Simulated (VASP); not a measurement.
# GaIr (Pm-3m) in VASP: elastic constants with LDA

Aim: the elastic constants of GaIr with LDA.

Everything below comes from runs of VASP 6.6.1. Logs are shortened: lines on timing, memory, paths and dates and some standing lists are left out, and cuts for length are marked.

## 1. The cell of the first run

It takes space group Pm-3m (No. 221, cubic). The conventional cell has a = 2.998 Å, b = 2.998 Å, c = 2.998 Å, α = 90.00°, β = 90.00°, γ = 90.00°. Ga (site symmetry m-3m) has 8 Ir at 2.60 Å and 6 Ga at 3.00 Å within 3.4 Å. Within 3.4 Å of Ir (site symmetry m-3m) lie 8 Ga at 2.60 Å and 6 Ir at 3.00 Å.

## 2. Elastic constants, LDA

File INCAR:

```
PREC = Accurate ; ENCUT = 500
EDIFF = 1E-8 ; ISMEAR = -1
SIGMA = 0.05 ; LREAL = False
LASPH = True ; NELM = 120
ALGO = Normal ; ISIF = 3
LWAVE = False ; LCHARG = False
GGA = CA ; NBANDS = 18
IBRION = 6 ; NFREE = 2
POTIM = 0.015 ; NSW = 1
GGA_COMPAT = False
```

File KPOINTS:

```
regular mesh
0
Gamma
  16 16 16
```

File POSCAR:

```
GaIr
1.0
    2.9984002704      0.0000000000      0.0000000000
    0.0000000000      2.9984002704      0.0000000000
    0.0000000000      0.0000000000      2.9984002704
Ga Ir
1 1
Direct
    0.0000000000      0.0000000000      0.0000000000
    0.5000000000      0.5000000000      0.5000000000
```

Potentials or basis: VASP PAW LDA potentials, release 64 (Ga_d, Ir).

The run is started by

```console
$ cat potpaw_LDA.64/Ga_d/POTCAR potpaw_LDA.64/Ir/POTCAR > POTCAR
$ mpirun -np 1 vasp_std > vasp.out
```

OUTCAR:

```text
PREC = Accurate
   ENCUT = 500
   EDIFF = 1E-8
   ISMEAR = -1
   LREAL = False
   LASPH = True
   NELM = 120
   ISIF = 3
   GGA = CA
   IBRION = 6
   NFREE = 2
   POTIM = 0.015
   NSW = 1

 ion  position               nearest neighbor table
   1  0.000  0.000  0.000-   2 2.60   2 2.60   2 2.60   2 2.60   2 2.60   2 2.60   2 2.60   2 2.60

   2  0.500  0.500  0.500-   1 2.60   1 2.60   1 2.60   1 2.60   1 2.60   1 2.60   1 2.60   1 2.60

  LATTYP: Found a simple cubic cell.
 ALAT       =     2.9984002704

  Lattice vectors:

 A1 = (   2.9984002704,   0.0000000000,   0.0000000000)
 A2 = (   0.0000000000,   2.9984002704,   0.0000000000)
 A3 = (   0.0000000000,   0.0000000000,   2.9984002704)

Analysis of symmetry for initial positions (statically):
=====================================================================
 Subroutine PRICEL returns:
 Original cell was already a primitive cell.

 Routine SETGRP: Setting up the symmetry group for a
 simple cubic supercell.

 Subroutine GETGRP returns: Found 48 space group operations
 (whereof 48 operations were pure point group operations)
 out of a pool of 48 trial point group operations.

The static configuration has the point symmetry O_h .

Analysis of symmetry for dynamics (positions and initial velocities):
=====================================================================
 Subroutine PRICEL returns:
 Original cell was already a primitive cell.

 Routine SETGRP: Setting up the symmetry group for a
 simple cubic supercell.

 Subroutine GETGRP returns: Found 48 space group operations
 (whereof 48 operations were pure point group operations)
 out of a pool of 48 trial point group operations.

The dynamic configuration has the point symmetry O_h .

 Subroutine INISYM returns: Found 48 space group operations
 (whereof 48 operations are pure point group operations),
 and found     1 'primitive' translations

----------------------------------------------------------------------------------------

                                     Primitive cell

  volume of cell :      26.9568

  direct lattice vectors                    reciprocal lattice vectors
     2.998400270  0.000000000  0.000000000     0.333511176  0.000000000  0.000000000
     0.000000000  2.998400270  0.000000000     0.000000000  0.333511176  0.000000000
     0.000000000  0.000000000  2.998400270     0.000000000  0.000000000  0.333511176

  length of vectors
     2.998400270  2.998400270  2.998400270     0.333511176  0.333511176  0.333511176

  position of ions in fractional coordinates (direct lattice)
     0.000000000  0.000000000  0.000000000
     0.500000000  0.500000000  0.500000000

  ion indices of the primitive-cell ions
   primitive index   ion index
                 1           1
                 2           2

----------------------------------------------------------------------------------------

 KPOINTS: regular mesh

Automatic generation of k-mesh.
 Grid dimensions read from file:
 generate k-points for:   16   16   16

 Generating k-lattice:

  Cartesian coordinates                     Fractional coordinates (reciprocal lattice)
     0.020844448  0.000000000  0.000000000     0.062500000  0.000000000  0.000000000
     0.000000000  0.020844448  0.000000000     0.000000000  0.062500000  0.000000000
     0.000000000  0.000000000  0.020844448     0.000000000  0.000000000  0.062500000

  Length of vectors
     0.020844448  0.020844448  0.020844448

  Shift w.r.t. Gamma in fractional coordinates (k-lattice)
[... 92 lines left out ...]

 number of electron      22.0000003 magnetization

 Free energy of the ion-electron system (eV)
  ---------------------------------------------------
  ext. energy  EPLUGINS =         0.00000000
  ---------------------------------------------------
  free energy    TOTEN  =       -14.77567402 eV

  energy without entropy =      -14.77061326  energy(sigma->0) =      -14.77314364

------------------------ aborting loop because EDIFF is reached ----------------------------------------

  FORCE on cell =-STRESS in cart. coord.  units (eV):
  Direction    XX          YY          ZZ          XY          YZ          ZX
  --------------------------------------------------------------------------------------
  -------------------------------------------------------------------------------------
  Total        0.2374129      0.2374129      0.2374129     -0.0000000     -0.0000000      0.0000000
  in kB       14.1106183     14.1106183     14.1106183     -0.0000000     -0.0000000      0.0000000
  external PRESSURE =      14.1106183 kB  Pullay stress =       0.0000000 kB
[... 89 lines left out ...]
  FREE ENERGIE OF THE ION-ELECTRON SYSTEM (eV)
  ---------------------------------------------------
  free  energy   TOTEN  =       -14.7651294979 eV

  energy  without entropy=      -14.7593734348  energy(sigma->0) =      -14.76225147

 E-fermi :   9.8692     XC(G=0): -13.7281

 val. band max:        9.8581210860   @ k =   0.3750   0.0625   0.5000
 cond. band min:       9.8729137883   @ k =  -0.5000   0.1250   0.4375
 fundamental gap:      0.0147927023
 Fermi energy:         9.8692115784

 k-point     1 :       0.0000    0.0000    0.0000
  band No.  band energies     occupation
      1      -5.8453      2.00000
      2      -5.8325      2.00000
      3      -5.5849      2.00000
      4      -5.5849      2.00000
      5      -5.5788      2.00000
      6      -3.0713      2.00000
[... 493 lines left out ...]
     17      21.7872      0.00000
     18      23.6882      0.00000

 [... further k-points ...]

[... ionic steps 4 to 14 ...]

--------------------------------------- Ionic step       15  -------------------------------------------

 number of electron      22.0000002 magnetization

------------------------ aborting loop because EDIFF is reached ----------------------------------------
[... 67 lines left out ...]
--------------------------------------- Ionic step       17  -------------------------------------------

 number of electron      22.0000003 magnetization

 Free energy of the ion-electron system (eV)
  ---------------------------------------------------
  ext. energy  EPLUGINS =         0.00000000
  ---------------------------------------------------
  free energy    TOTEN  =       -14.77495984 eV

  energy without entropy =      -14.76990048  energy(sigma->0) =      -14.77243016

 E-fermi :  10.1473     XC(G=0): -13.8154

 val. band max:       10.1390438556   @ k =   0.5000   0.3750   0.0000
 cond. band min:      10.1821504987   @ k =   0.4375   0.3125   0.5000
 fundamental gap:      0.0431066431
 Fermi energy:        10.1473211054

 k-point     1 :       0.0000    0.0000    0.0000
  band No.  band energies     occupation
      1      -5.6533      2.00000
      2      -5.6533      2.00000
      3      -5.3847      2.00000
      4      -5.3847      2.00000
      5      -5.3847      2.00000
      6      -2.9999      2.00000
[... 524 lines left out ...]
  FREE ENERGIE OF THE ION-ELECTRON SYSTEM (eV)
  ---------------------------------------------------
  free  energy   TOTEN  =       -14.7749598427 eV

  energy  without entropy=      -14.7699004786  energy(sigma->0) =      -14.77243016

 INTERNAL STRAIN TENSORS FROM STRAINED CELLS
 ============================================

 INTERNAL STRAIN TENSOR FOR ION    1 for displacements in x,y,z  (eV/Angst):
          X           Y           Z          XY          YZ          ZX
  --------------------------------------------------------------------------------
  x     0.00000     0.00000     0.00000     0.00000     0.00000     0.00000
  y     0.00000     0.00000     0.00000    -0.00000     0.00000     0.00000
  z     0.00000     0.00000     0.00000     0.00000     0.00000     0.00000

 INTERNAL STRAIN TENSORS FROM DISPLACED ATOMS
 ============================================

 INTERNAL STRAIN TENSOR FOR ION    1 for displacements in x,y,z  (eV/Angst):
          X           Y           Z          XY          YZ          ZX
  --------------------------------------------------------------------------------
  x     0.00000     0.00000     0.00000     0.00000     0.00000     0.00000
  y     0.00000     0.00000     0.00000     0.00000     0.00000     0.00000
  z     0.00000     0.00000     0.00000     0.00000     0.00000     0.00000

 INTERNAL STRAIN TENSOR FOR ION    2 for displacements in x,y,z  (eV/Angst):
          X           Y           Z          XY          YZ          ZX
  --------------------------------------------------------------------------------
  x     0.00000     0.00000     0.00000     0.00000     0.00000     0.00000
  y     0.00000     0.00000     0.00000     0.00000     0.00000     0.00000
  z     0.00000     0.00000     0.00000     0.00000     0.00000     0.00000

 Eigenvectors and eigenvalues of the dynamical matrix
 ----------------------------------------------------

   1 f  =    5.511226 THz    34.628052 2PiTHz  183.834699 cm-1    22.792588 meV
             X         Y         Z           dx          dy          dz
      0.000000  0.000000  0.000000     0.856911    0.000000    0.000000
      1.499200  1.499200  1.499200    -0.515464   -0.000000    0.000000
[... 21 lines left out ...]
   6 f/i=    0.002952 THz     0.018548 2PiTHz    0.098467 cm-1     0.012208 meV
             X         Y         Z           dx          dy          dz
      0.000000  0.000000  0.000000    -0.515464   -0.000000   -0.000000
      1.499200  1.499200  1.499200    -0.856911    0.000000    0.000000

--------------------------------------------------------------------------------------------------------

 ELASTIC MODULI CONTR FROM IONIC RELAXATION (kBar)
 Direction    XX          YY          ZZ          XY          YZ          ZX
 --------------------------------------------------------------------------------
 XX           0.0000      0.0000      0.0000      0.0000      0.0000      0.0000
 YY           0.0000      0.0000      0.0000      0.0000      0.0000      0.0000
 ZZ           0.0000      0.0000      0.0000      0.0000      0.0000      0.0000
 XY           0.0000      0.0000      0.0000      0.0000      0.0000      0.0000
 YZ           0.0000      0.0000      0.0000      0.0000      0.0000      0.0000
 ZX           0.0000      0.0000      0.0000      0.0000      0.0000      0.0000
 --------------------------------------------------------------------------------

 TOTAL ELASTIC MODULI (kBar)
 Direction    XX          YY          ZZ          XY          YZ          ZX
 --------------------------------------------------------------------------------
 XX        3302.8158   2327.6446   2327.6446      0.0000     -0.0000      0.0000
 YY        2327.6446   3302.8158   2327.6446     -0.0000      0.0000      0.0000
 ZZ        2327.6446   2327.6446   3302.8158     -0.0000     -0.0000      0.0000
 XY           0.0000     -0.0000     -0.0000    756.7594      0.0000      0.0000
 YZ          -0.0000      0.0000     -0.0000      0.0000    756.7594      0.0000
 ZX           0.0000      0.0000      0.0000      0.0000      0.0000    756.7594
 --------------------------------------------------------------------------------
```

It took 44 min on 1 thread of Oxide Virtual Turin-like, shared host; peak memory 0.89 GiB.

Results:

```
Elastic constants C11, C12, C44 : 330, 233, 76 GPa
Voigt bulk modulus              : 265 GPa
Highest phonon frequency at Γ   : 184 cm⁻¹
```

Phonon frequencies in cm⁻¹ (negative: imaginary):
```tsv
q point	frequencies
(0.000, 0.000, 0.000)	0 0 0 184 184 184
```

Elastic tensor in Voigt notation (GPa, in the Cartesian axes of the cell as first typed):
```
330 233 233   0   0   0
233 330 233   0   0   0
233 233 330   0   0   0
  0   0   0  76   0   0
  0   0   0   0  76   0
  0   0   0   0   0  76
```

Clamped-ion elastic tensor (GPa):
```
330 233 233   0   0   0
233 330 233   0   0   0
233 233 330   0   0   0
  0   0   0  76   0   0
  0   0   0   0  76   0
  0   0   0   0   0  76
```

Caveat: the cell is under stress, which shifts elastic constants; spin-orbit coupling is left out, which moves the levels of the heavy elements.
